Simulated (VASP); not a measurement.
SiO2, 9 atoms in the cell. The typed cell holds 9 atoms: a = 5.269 Å, b = 5.269 Å, c = 5.507 Å, α = 90.00°, β = 90.00°, γ = 60.00°.  This cell differs from its parent crystal: strain +0.050 along x and y, +0.000 along z.

```yaml
Program: VASP 6.6.1
Task: single point
Functional: PBE
Potentials_or_basis: VASP PAW PBE potentials, release 64 (Si, O)
Cutoff: 600 eV
k_mesh: 6 × 6 × 4
Occupations: gaussian, width 0.05 eV
Spin: no spin polarisation
Dipole_correction: no
Further_INCAR_settings: ALGO = Normal; EDIFF = 1e-06; NBANDS = 34
```

Potentials or basis: VASP PAW PBE potentials, release 64 (Si, O).

Run with:

```console
$ cat potpaw_PBE.64/Si/POTCAR potpaw_PBE.64/O/POTCAR > POTCAR
$ mpirun -np 1 vasp_std > vasp.out
```

Hardware: 1 thread of Oxide Virtual Turin-like Processor, on a shared host.

Task: Estimate the wall time of this run.

Result: It took 5.2 min on 1 thread of Oxide Virtual Turin-like Processor, on a shared host, peak memory 0.35 GiB. Counts: scf iterations 13, k points 47.
